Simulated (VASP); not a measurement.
Gd:

```
Gd
1.0
     0.00000    2.58582    2.58582
     2.58582    0.00000    2.58582
     2.58582    2.58582    0.00000
Gd
1
Cartesian
  0.0000 0.0000 0.0000
```

This isn't the form of Gd at room conditions, which is hcp.

Base run:

| Item | Value |
| --- | --- |
| Program | VASP 6.6.1 |
| Functional | PBE |
| Potentials or basis | VASP PAW PBE potentials, release 64 (Gd) |
| Cutoff | 520 eV |
| k mesh | 11 × 11 × 11 |
| Occupations | fermi-dirac, width 0.05 eV |
| Spin | collinear spin, ferromagnetic start |
| Starting moments | [9.77] μB |
| Fixed moment | 9.77 μB |

Its results: pressure 2.7 GPa; site moments Gd +7.66 μB.

Question: After a change of settings the same cell gave: pressure -0.2 GPa; site moments Gd +0.39 μB. Which change was it?
A. fixed moment from 9.77 μB to 0 μB; moments at the start from [9.77] to [0.23]
B. fixed moment from 9.77 μB to 8.65 μB; moments at the start from [9.77] to [8.65]
C. fixed moment from 9.77 μB to none; moments at the start from [9.77] to [7.3]
D. fixed moment from 9.77 μB to 3.01 μB; moments at the start from [9.77] to [3.01]

Answer: A.

Caveats: the total moment is fixed, so each spin has its own Fermi level and the state may be an excited one (at least some runs); the total moment is fixed, so each spin has its own Fermi level (at least some runs).

Timing: 6 timed runs behind this (PBE single point) took 55 to 86 s of wall time each (median 71 s), on one MPI rank of AMD EPYC 9R45 (Zen 5). Launch command: `mpirun -np 1 vasp_std > vasp.out`. The hosts were shared with other jobs, which can slow a run.
